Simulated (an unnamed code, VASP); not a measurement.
One calculation of ZnS, two programs

File INCAR:

```
SYSTEM = ZnS
  ALGO = Normal
  DIPOL = 0.5 0.5 0.500
  EDIFF = 1E-6
  EDIFFG = -0.02
  ENCUT = 520
  GGA = PE
  IBRION = 2
  IDIPOL = 3
  ISIF = 2
  ISMEAR = 0
  KPAR = 4
  LASPH = .True.
  LCHARG = .False.
  LDIPOL = .True.
  LREAL = .False.
  LWAVE = .False.
  NELM = 60
  NSW = 80
  PREC = Accurate
  SIGMA = 0.05
```

File KPOINTS:

```
k-points
0
Gamma
  7 7 1
  0 0 0
```

Contents of POSCAR:

```
ZnS
1.0
    3.8488726992      0.0000000000      0.0000000000
    0.0000000000      3.8488726992      0.0000000000
    0.0000000000      0.0000000000     27.2470379348
S Zn
5 5
Direct
    0.0000000000      0.5000000000      0.2752592784
    0.5000000000      0.0000000000      0.3751440435
    0.0000000000      0.5000000000      0.4750288087
    0.5000000000      0.0000000000      0.5749135739
    0.0000000000      0.5000000000      0.6747983390
    0.5000000000      0.5000000000      0.3252016610
    0.0000000000      0.0000000000      0.4250864261
    0.5000000000      0.5000000000      0.5249711913
    0.0000000000      0.0000000000      0.6248559565
    0.5000000000      0.5000000000      0.7247407216
```

Input for the unnamed code:

```yaml
crystal:
  lattice:
    - [3.8488726992, 0.0, 0.0]
    - [0.0, 3.8488726992, 0.0]
    - [0.0, 0.0, 27.2470379348]
  atoms:
    - { symbol: S, position: [0.0, 0.5, 0.2752592784] }
    - { symbol: Zn, position: [0.5, 0.5, 0.325201661] }
    - { symbol: S, position: [0.5, 0.0, 0.3751440435] }
    - { symbol: Zn, position: [0.0, 0.0, 0.4250864261] }
    - { symbol: S, position: [0.0, 0.5, 0.4750288087] }
    - { symbol: Zn, position: [0.5, 0.5, 0.5249711913] }
    - { symbol: S, position: [0.5, 0.0, 0.5749135739] }
    - { symbol: Zn, position: [0.0, 0.0, 0.6248559565] }
    - { symbol: S, position: [0.0, 0.5, 0.674798339] }
    - { symbol: Zn, position: [0.5, 0.5, 0.7247407216] }
basis:
  ecutwfc: 420
kpoints:
  mp_grid: { grid: [7, 7, 1] }
hamiltonian:
  xc: pbe
scf:
  occupations: { method: gaussian, width: 0.05 }
output:
  forces: true
  eigenvalues: true
  write_density: true
  write_potential: true
  elf: true
  volumetric_format: npy
relax:
  adjacent_minimum: "off"
  f_tol: 0.02
  max_steps: 60
efield:
  axis: 3
  dipole_correction: true
  ramp_width: 0.04
```

Alike in both runs: task relaxation of the atoms; functional PBE; k mesh 7 × 7 × 1; occupations gaussian, width 0.05 eV; no spin polarisation.

|  | VASP | unnamed code |
| --- | --- | --- |
| version | VASP 6.6.1 | unnamed code |
| potentials or method | VASP PAW PBE potentials, release 64 (S, Zn) | scalar-relativistic, plane waves, PAW |
| plane-wave cutoff (eV) | 520 | 420 |
| valence electrons in the cell | 90 | 90 |

```tsv
	VASP	unnamed code	unnamed code less VASP
gap on the k mesh at the Fermi level, each at its own relaxed structure (eV)	0.07	0.07	0.000
```

The unnamed code's warnings: xc potential rough in thin density.

Time and hardware:

|  | unnamed code | VASP |
| --- | --- | --- |
| wall time | 7.8 min | not given |
| run on | 1 thread | 4 cores (one MPI rank each) |
| processor | Intel Xeon at 2.5 GHz (Skylake/Cascade Lake) | Intel Xeon Platinum 8488C (Sapphire Rapids) |
| launch command | `dft run input.yaml --threads 1 --pin off --max-ram 2560MiB --backend cpu --events-out ev --progress --plain --runs-dir out` | `mpirun -np 4 vasp_std > vasp.out` |

Each run was timed once on a host shared with other jobs, which can slow it. The unnamed code's time covers its whole relaxation, of 5 steps. The unnamed code was a development build.
